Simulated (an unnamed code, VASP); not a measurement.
# SiGe7 in VASP and in the unnamed code

```
CELL_PARAMETERS angstrom
4.04442 2.33505 6.60249
-4.04442 2.33505 6.60249
0.00000 -4.67009 6.60249
ATOMIC_POSITIONS crystal
Si 0.93912 0.93912 0.93912
Si 0.06088 0.06088 0.06088
Ge 0.93766 0.43744 0.43744
Ge 0.06089 0.06089 0.56745
Ge 0.56256 0.56256 0.56256
Ge 0.43744 0.93766 0.43744
Ge 0.43744 0.43744 0.93766
Ge 0.56745 0.06089 0.06089
Ge 0.06089 0.56745 0.06089
Ge 0.06234 0.56256 0.56256
Ge 0.93911 0.43255 0.93911
Ge 0.43744 0.43744 0.43744
Ge 0.56256 0.56256 0.06234
Ge 0.93911 0.93911 0.43255
Ge 0.56256 0.06234 0.56256
Ge 0.43255 0.93911 0.93911
```

Alike in both runs: functional PBE; k mesh 6 × 6 × 6; occupations gaussian, width 0.1 eV; no spin polarisation.

The unnamed code relaxed the structure, and its values are those at the end. VASP's run is a single point on that final structure, the one shown.

|  | VASP | unnamed code |
| --- | --- | --- |
| version | VASP 6.6.1 | unnamed code |
| potentials or method | VASP PAW PBE potentials, release 64 (Si, Ge_d) | scalar-relativistic, plane waves, PAW |
| plane-wave cutoff (eV) | 520 | 420 |
| valence electrons in the cell | 204 | 204 |

|  | VASP | unnamed code | unnamed code less VASP |
| --- | --- | --- | --- |
| gap on the k mesh at the Fermi level (eV) | none | none | - |
| pressure (GPa) | -0.1 | 0.0 | +0.06 |

A gap of «none» marks a metal or a gap that the smearing closes.

How long it took:

|  | VASP | unnamed code |
| --- | --- | --- |
| wall time | not given | 5.9 min |
| run on | 1 core | 1 thread |
| processor | Intel Xeon 6975P-C (Granite Rapids) | Intel Xeon Platinum 8259CL (Skylake/Cascade Lake) |
| launch command | `mpirun -np 1 vasp_std > vasp.out` | `dft run input.yaml --threads 1 --pin off --max-ram 2560MiB --backend cpu --events-out ev --progress --plain --runs-dir out` |

Each run was timed once on a host shared with other jobs, which can slow it. The unnamed code's time covers its whole relaxation, of 4 steps. The unnamed code was a development build.
